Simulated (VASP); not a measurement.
Wanted: the native input for a VASP 6.6.1 run.

```yaml
Task: single point
Functional: LDA
Potentials_or_basis: VASP PAW LDA potentials, release 64 (Mg, O)
Cutoff: 600 eV
k_mesh: 6 × 6 × 6
Occupations: gaussian, width 0.02 eV
Spin: no spin polarisation
Dipole_correction: no
Further_INCAR_settings: ALGO = Normal; EDIFF = 1e-06; NBANDS = 16
```

The structure of MgO lies in POSCAR:

```
MgO
1.0
    3.4510613202      0.0000000000      0.0000000000
   -1.7255306601      2.9887067733      0.0000000000
    0.0000000000      0.0000000000      4.1376971202
Mg O
2 2
Direct
    0.6666666667      0.3333333333      0.7500000000
    0.3333333333      0.6666666667      0.2500000000
    0.6666666667      0.3333333333      0.2500000000
    0.3333333333      0.6666666667      0.7500000000
```

One way to write it, as run:

INCAR

```
PREC     = Accurate       # precision mode
ENCUT    = 600            # plane-wave cutoff, eV
EDIFF    = 1E-6           # SCF threshold, eV
ISMEAR   = 0              # smearing method
SIGMA    = 0.02           # smearing width, eV
LREAL    = False          # projectors in reciprocal space
LASPH    = True           # aspherical terms in the spheres
NELM     = 120            # most SCF steps
ALGO     = Normal         # electronic algorithm
ISIF     = 2              # what is computed and relaxed
LWAVE    = False          # write WAVECAR
LCHARG   = False          # write CHGCAR
NBANDS   = 16             # bands
GGA_COMPAT= False
```

KPOINTS

```
regular mesh
0
Gamma
  6 6 6
```

Potentials or basis: VASP PAW LDA potentials, release 64 (Mg, O).

The run is started by

```bash
$ cat potpaw_LDA.64/Mg/POTCAR potpaw_LDA.64/O/POTCAR > POTCAR
$ mpirun -np 1 vasp_std > vasp.out
```

Results of the run:

- Pressure: -2.0 GPa
- Band gap on the k mesh: 3.49 eV

Wall time 33 s on 1 thread of Intel Xeon 8259CL, on a shared host, peak memory 0.16 GiB.
